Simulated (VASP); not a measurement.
A run of VASP 6.6.1 is set up as follows.

Contents of INCAR:

```
SYSTEM = TaV
ALGO = Normal ; EDIFF = 1E-6
ENCUT = 500 ; GGA = PE
GGA_COMPAT = .False. ; ISIF = 2
ISMEAR = -1 ; ISPIN = 2
LASPH = .True. ; LCHARG = .False.
LMAXMIX = 4 ; LORBIT = 11
LREAL = .False. ; LWAVE = .False.
MAGMOM = 0 2 ; NBANDS = 23
NELM = 200 ; PREC = Accurate
SIGMA = 0.08
```

File KPOINTS:

```
k-points
0
Gamma
  12 12 8
  0 0 0
```

File POSCAR:

```
TaV
1.0
    1.4915281558     -2.1423485341      0.0000000000
    1.4915281558      2.1423485341      0.0000000000
    0.0000000000      0.0000000000      4.0301625481
Ta V
1 1
Direct
    0.0000000000      0.0000000000      0.0000000000
    0.5000000000      0.5000000000      0.5000000000
```

Potentials or basis: VASP PAW PBE potentials, release 64 (Ta_pv, V_sv).

Launch:

```console
$ cat potpaw_PBE.64/Ta_pv/POTCAR potpaw_PBE.64/V_sv/POTCAR > POTCAR
$ mpirun -np 1 vasp_std > vasp.out
```

(1) Predict the net moment.

(2) What does it give for the band gap on the k mesh?

(3) What does it give for the pressure?

Results:

(1) 0.00 μB per cell.

(2) zero (filled and empty bands overlap).

(3) 61.6 GPa.

Caveat: the cell stands under pressure; the moments typed at the start vanished in this run; spin-orbit coupling is left out, which moves the levels of the heavy elements.

Timing: the PBE single point behind this (2 atoms in its input) took 5 min of wall time on one MPI rank of Intel Xeon 8259CL. The host was shared with other jobs.
